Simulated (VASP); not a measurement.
A run of VASP 6.6.1 is set up as follows.

File INCAR:

```
SYSTEM = Ta2N
PREC = Accurate
ENCUT = 520
EDIFF = 1E-6
ISMEAR = 0
SIGMA = 0.15
LREAL = .FALSE.
LASPH = .TRUE.
NELM = 100
ALGO = Normal
ISIF = 2
LWAVE = .FALSE.
LCHARG = .FALSE.
GGA = PE
NBANDS = 20
```

Contents of KPOINTS:

```
Automatic mesh
0
G
  18 18 12
  0 0 0
```

The input POSCAR:

```
Ta2N
1.0
    2.9182845256      0.0000000000      0.0000000000
   -1.4591422628      2.5273085346      0.0000000000
    0.0000000000      0.0000000000      5.5128413016
Ta N
2 1
Direct
    0.6666666667      0.3333333333      0.7449050326
    0.3333333333      0.6666666667      0.2550949674
    0.0000000000      0.0000000000      0.0000000000
```

Potentials or basis: VASP PAW PBE potentials, release 64 (Ta_pv, N).

The run is started by

```sh
$ cat potpaw_PBE.64/Ta_pv/POTCAR potpaw_PBE.64/N/POTCAR > POTCAR
$ mpirun -np 1 vasp_std > vasp.out
```

Problem. Predict the band gap on the k mesh.

Solution. Zero (an odd number of electrons rules out a gap without spin polarisation).

Problem. Estimate the largest force.

Solution. 0.899 eV/Å.

Forces on the atoms (eV/Å):
```
Ta   0.000  0.000 -0.899
Ta   0.000  0.000  0.899
N    0.000  0.000  0.000
```

Caveat: spin-orbit coupling is left out, which moves the levels of the heavy elements.

The PBE single point behind this (3 atoms in its input) needed 1.7 min of wall time on one MPI rank of Intel Xeon 6975P-C (Granite Rapids). The host was shared with other jobs.
